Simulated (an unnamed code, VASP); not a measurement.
Mo8S15O in VASP and in the unnamed code

```xyz
24
Lattice="6.3380 0.0000 0.0000 -3.1690 5.4889 0.0000 0.0000 0.0000 12.3240" Properties=species:S:1:pos:R:3 pbc="T T T"
Mo    0.0000    1.8296    3.0810
Mo   -1.5845    4.5741    3.0810
Mo    3.1690    1.8296    3.0810
Mo    1.5845    4.5741    3.0810
Mo    1.5845    0.9148    9.2430
Mo    0.0000    3.6592    9.2430
Mo    4.7535    0.9148    9.2430
Mo    3.1690    3.6592    9.2430
O     0.0000    1.8296    7.6779
S    -1.5845    4.5741    7.6779
S     3.1690    1.8296    7.6779
S     1.5845    4.5741    7.6779
S     1.5845    0.9148    1.5159
S     0.0000    3.6592    1.5159
S     4.7535    0.9148    1.5159
S     3.1690    3.6592    1.5159
S     0.0000    1.8296   10.8081
S    -1.5845    4.5741   10.8081
S     3.1690    1.8296   10.8081
S     1.5845    4.5741   10.8081
S     1.5845    0.9148    4.6461
S     0.0000    3.6592    4.6461
S     4.7535    0.9148    4.6461
S     3.1690    3.6592    4.6461
```

Alike in both runs: task relaxation of the atoms; functional PBE; k mesh 4 × 4 × 2; occupations fermi-dirac, width 0.01 eV; no spin polarisation.

|  | VASP | unnamed code |
| --- | --- | --- |
| version | VASP 6.6.1 | unnamed code |
| potentials or method | VASP PAW PBE potentials, release 64 (Mo_sv, O, S) | plane-wave PAW, scalar-relativistic |
| plane-wave cutoff (eV) | 520 | 420 |
| valence electrons in the cell | 208 | 208 |

```csv
,VASP,unnamed code,unnamed code less VASP
"gap on the k mesh at the Fermi level, each at its own relaxed structure (eV)",0.88,0.87,-0.013
```

The unnamed code's warnings: stress scf threshold loose.

How long it took:

|  | VASP | unnamed code |
| --- | --- | --- |
| wall time | not given | 170 s |
| run on | 1 MPI rank | 1 thread |
| processor | AMD EPYC 7R13 (Zen 3) | Arm Neoverse V2 |
| GPUs | 1 NVIDIA H100 GPU | none |
| launch command | `mpirun -np 1 vasp_std > vasp.out` | `dft run input.yaml --threads 1 --pin off --max-ram 3072MiB --backend cpu --events-out ev --progress --plain --runs-dir out` |

Each time is that of a single run on a shared host, so it is rough. The unnamed code's time covers its whole relaxation, of 6 steps. The unnamed code was a development build.
